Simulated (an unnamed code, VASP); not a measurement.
One calculation of TiMoSe4, two programs

The input INCAR:

```
SYSTEM = TiMoSe4
ALGO = Normal ; EDIFF = 1E-6
EDIFFG = -0.08 ; ENCUT = 600
GGA = PE ; IBRION = 2
ISIF = 3 ; ISMEAR = 0
ISPIN = 2 ; LASPH = .True.
LCHARG = .False. ; LMAXMIX = 4
LORBIT = 11 ; LREAL = .False.
LWAVE = .False. ; MAGMOM = 1 1 0 0 0 0
NELM = 150 ; NSW = 36
PREC = Accurate ; SIGMA = 0.15
```

KPOINTS

```
k-points
0
Gamma
  3 3 3
  0 0 0
```

The input POSCAR:

```
TiMoSe4
1.0
    0.0000000000      4.2712605700      4.2712605700
    4.2712605700      0.0000000000      4.2712605700
    4.2712605700      4.2712605700      0.0000000000
Ti Mo Se
1 1 4
Direct
    0.2500000000      0.2500000000      0.2500000000
    0.0000000000      0.0000000000      0.0000000000
    0.6251780600      0.1244658300      0.6251780600
    0.1244658300      0.6251780600      0.6251780600
    0.6251780600      0.6251780600      0.6251780600
    0.6251780600      0.6251780600      0.1244658300
```

Input for the unnamed code:

```yaml
crystal:
  lattice:
    - [0.0, 4.27126057, 4.27126057]
    - [4.27126057, 0.0, 4.27126057]
    - [4.27126057, 4.27126057, 0.0]
  atoms:
    - { symbol: Ti, position: [0.25, 0.25, 0.25], spin: 1.0 }
    - { symbol: Mo, position: [0.0, 0.0, 0.0], spin: 1.0 }
    - { symbol: Se, position: [0.62517806, 0.12446583, 0.62517806] }
    - { symbol: Se, position: [0.12446583, 0.62517806, 0.62517806] }
    - { symbol: Se, position: [0.62517806, 0.62517806, 0.62517806] }
    - { symbol: Se, position: [0.62517806, 0.62517806, 0.12446583] }
basis:
  ecutwfc: 420
kpoints:
  mp_grid: { grid: [3, 3, 3] }
hamiltonian:
  xc: pbe
scf:
  occupations: { method: gaussian, width: 0.15 }
  lower_state_search: "off"
output:
  forces: true
  stress: true
  eigenvalues: true
  populations: true
magnetization:
  spin_polarized: true
relax:
  adjacent_minimum: "off"
  f_tol: 0.08
  max_steps: 16
  cell: { stress_tol: 0.8 }
```

Change from the starting cell: species swapped into the HfZrFe4 type (F-43m, No. 216).

Alike in both runs: task relaxation of cell and atoms; functional PBE; k mesh 3 × 3 × 3; occupations gaussian, width 0.15 eV; collinear spin.

```csv
,VASP,unnamed code
version,VASP 6.6.1,unnamed code
potentials or method,"VASP PAW PBE potentials, release 64 (Ti_sv, Mo_sv, Se), cutoff 600 eV","scalar-relativistic, plane waves, PAW"
valence electrons in the cell,50,90
```

|  | VASP | unnamed code | unnamed code less VASP |
| --- | --- | --- | --- |
| gap on the k mesh at the Fermi level, each at its own relaxed structure (eV) | none | none | - |
| net moment per atom (μB) | 0.17 | 0.18 | +0.007 |
| size of the moment on the site where the two differ most (μB) | 1.63 | 1.73 | +0.103 |
| relaxed volume (Å³/atom) | 19.63 | 19.71 | +0.078 |
| relaxed cell length with the largest relative difference (Å) | 5.502 | 5.510 | +0.0073 |

Site moments also hang on the region over which each program counts them. A gap of «none» marks a metal or a gap that the smearing closes. VASP's potentials hold 50 valence electrons a cell and the unnamed code's 90, so a difference there can come from the potentials and not from the codes. The unnamed code's warnings: seeded moment not kept.

The k mesh is coarse, so the values compare programs but aren't converged. Noted on VASP's run: the volume moved by over 15 %.

Time and hardware:

|  | unnamed code | VASP |
| --- | --- | --- |
| wall time | 57 s | not given |
| run on | 1 thread | 1 core |
| processor | Intel Xeon at 2.7 GHz | Intel Xeon 6975P-C (Granite Rapids) |
| launch command | `dft run input.yaml --threads 1 --pin off --max-ram 2560MiB --backend cpu --events-out ev --progress --plain --runs-dir out` | `mpirun -np 1 vasp_std > vasp.out` |

Each time is that of a single run on a host shared with other jobs, which can slow it. The unnamed code's time covers its whole relaxation, of 6 steps. The unnamed code was a development build.
